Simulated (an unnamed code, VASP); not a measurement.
**Two plane-wave programs on ZrO2**

INCAR

```
ALGO = Normal
EDIFF = 1E-6
ENCUT = 600
GGA = PE
GGA_COMPAT = False
ISIF = 2
ISMEAR = 0
LASPH = True
LCHARG = False
LREAL = False
LWAVE = False
NBANDS = 19
NELM = 120
PREC = Accurate
SIGMA = 0.05
```

File KPOINTS:

```
k-points
0
Gamma
  8 8 8
```

Contents of POSCAR:

```
ZrO2
1.0
    0.0000000000      2.5350000000      2.5350000000
    2.5350000000      0.0000000000      2.5350000000
    2.5350000000      2.5350000000      0.0000000000
Zr O
1 2
Direct
   -0.0051888580     -0.0051888580      0.0051888580
    0.2647928994      0.2647928994      0.2352071006
    0.7647928994      0.7647928994      0.7352071006
```

Input for the unnamed code:

```yaml
crystal:
  lattice:
    - [0.0, 2.535, 2.535]
    - [2.535, 0.0, 2.535]
    - [2.535, 2.535, 0.0]
  atoms:
    - { symbol: Zr, position: [-0.005188858, -0.005188858, 0.005188858] }
    - { symbol: O, position: [0.2647928994, 0.2647928994, 0.2352071006] }
    - { symbol: O, position: [0.7647928994, 0.7647928994, 0.7352071006] }
basis:
  ecutwfc: 420
kpoints:
  mp_grid: { grid: [8, 8, 8] }
hamiltonian:
  xc: pbe
scf:
  occupations: { method: gaussian, width: 0.05 }
output:
  forces: true
  stress: true
  eigenvalues: true
```

Change from the starting cell: mode 4 (250.5 1/cm) frozen in, largest displacement +0.075 Å.

Alike in both runs: task single point; functional PBE; k mesh 8 × 8 × 8; occupations gaussian, width 0.05 eV; no spin polarisation.

|  | VASP | unnamed code |
| --- | --- | --- |
| version | VASP 6.6.1 | unnamed code |
| potentials or method | VASP PAW PBE potentials, release 64 (Zr_sv, O) | scalar-relativistic, plane waves, PAW |
| plane-wave cutoff (eV) | 600 | 420 |
| valence electrons in the cell | 24 | 24 |

VASP gave:

* gap on the k mesh at the Fermi level (eV): 3.35
* least direct gap on the mesh (eV): 3.82
* pressure (GPa): 8.0
* traceless stress, the component that is largest in VASP (GPa): -0.14
* rms of the force components (eV/Å): 0.248

Question: Which values does the unnamed code return?

Answer: gap on the k mesh at the Fermi level (eV): 3.36; least direct gap on the mesh (eV): 3.83; pressure (GPa): 7.9; traceless stress, the component that is largest in VASP (GPa): -0.13; rms of the force components (eV/Å): 0.244.

Atom by atom the forces differ by 0.004 eV/Å (rms over components).

How long it took:

- unnamed code: 0.6 s of wall time on 2 threads of an AMD EPYC 9R45 (Zen 5), started by `dft run input.yaml --threads 2 --pin off --max-ram 5120MiB --backend cpu --events-out ev --progress --plain --runs-dir out`.

Each run was timed once on a shared host, so it is rough. A run may also have computed things that aren't shown. The unnamed code was a development build.
